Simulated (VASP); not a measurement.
Wanted: the native input for a VASP 6.6.1 run.

* Task: single point
* Functional: PBE
* Potentials or basis: VASP PAW PBE potentials, release 64 (V_sv, N)
* Cutoff: 520 eV
* k mesh: 16 × 16 × 16
* Occupations: gaussian, width 0.15 eV
* Spin: no spin polarisation
* Dipole correction: no
* Further INCAR settings: ALGO = Normal; EDIFF = 1e-06; NBANDS = 32

The structure of VN2 lies in POSCAR:

```
VN2
1.0
   -2.0456815399      2.0456815399      2.5463471024
    2.0456815399     -2.0456815399      2.5463471024
    2.0456815399      2.0456815399     -2.5463471024
V N
2 4
Direct
    0.2500000000      0.2500000000      0.0000000000
    0.7500000000      0.7500000000      0.0000000000
    0.1135731475      0.6135731475      0.7271462950
    0.6135731475      0.8864268525      0.5000000000
    0.8864268525      0.3864268525      0.2728537050
    0.3864268525      0.1135731475      0.5000000000
```

This cell differs from its parent crystal: strain -0.050 along x and y, +0.025 along z.

One way to write it, as run:

INCAR

```
SYSTEM = VN2
PREC     = Accurate       ! precision mode
ENCUT    = 520            ! plane-wave cutoff, eV
EDIFF    = 1E-6           ! SCF threshold, eV
ISMEAR   = 0              ! smearing method
SIGMA    = 0.15           ! smearing width, eV
LREAL    = .FALSE.        ! projectors in reciprocal space
LASPH    = .TRUE.         ! aspherical terms in the spheres
NELM     = 60             ! most SCF steps
ALGO     = Normal         ! electronic algorithm
ISIF     = 2              ! what is computed and relaxed
LWAVE    = .FALSE.        ! write WAVECAR
LCHARG   = .FALSE.        ! write CHGCAR
GGA      = PE             ! functional
NBANDS   = 32             ! bands
```

KPOINTS

```
regular mesh
0
G
  16 16 16
  0 0 0
```

Potentials or basis: VASP PAW PBE potentials, release 64 (V_sv, N).

Launch:

```bash
$ cat potpaw_PBE.64/V_sv/POTCAR potpaw_PBE.64/N/POTCAR > POTCAR
$ mpirun -np 1 vasp_std > vasp.out
```

Results of the run:

| Item | Value |
| --- | --- |
| Pressure | 35.5 GPa |
| Largest force | 1.296 eV/Å |
| Band gap on the k mesh | zero (bands 23 and 24 overlap by 0.58 eV) |

Caveat: the cell differs from its parent crystal (strain -0.050 along x and y, +0.025 along z); the stress differs along the axes, from 6 to 50 GPa; the run has no spin polarisation; forces of over 1 eV/Å act on the atoms, so gaps and moduli don't describe the material at rest.

Run time: 4.7 min on 1 thread of AMD EPYC 9R45 96-Core Processor (Zen 5), with other jobs on the host, peak memory 0.43 GiB.
